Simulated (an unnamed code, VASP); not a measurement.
**Two plane-wave programs on Lu**

```
CELL_PARAMETERS angstrom
-1.94891 1.94891 1.94891
1.94891 -1.94891 1.94891
1.94891 1.94891 -1.94891
ATOMIC_POSITIONS crystal
Lu 0.00000 0.00000 0.00000
```

Alike in both runs: functional r2SCAN; k mesh 11 × 11 × 11; occupations fermi-dirac, width 0.1 eV; no spin polarisation.

The unnamed code relaxed the structure, and its values are those at the end. VASP's run is a single point on that final structure, the one shown.

```csv
,VASP,unnamed code
version,VASP 6.6.1,unnamed code
potentials or method,"VASP PAW PBE potentials, release 64 (Lu)","plane waves (500 eV) with PAW, scalar-relativistic"
plane-wave cutoff (eV),520,500
valence electrons in the cell,25,25
```

VASP gave:

```
pressure (GPa) : 0.2
```

Question: Estimate the unnamed code's values.

Answer: Pressure (GPa): 0.0.

VASP's potentials were made for PBE, not for r2SCAN. With one functional, cell and mesh, what is left measures potentials, basis and numerics.

Spin-orbit coupling is off throughout.

Cost of the runs:

- unnamed code: 20 s of wall time on 1 thread of an Intel Xeon Platinum 8259CL (Skylake/Cascade Lake), started by `dft run input.yaml --threads 1 --pin off --max-ram 3584MiB --backend cpu --events-out ev --progress --plain --runs-dir out`.

Each time is that of a single run on a shared host, so it is rough. The unnamed code's time covers its whole relaxation, of 3 steps. The unnamed code was a development build.
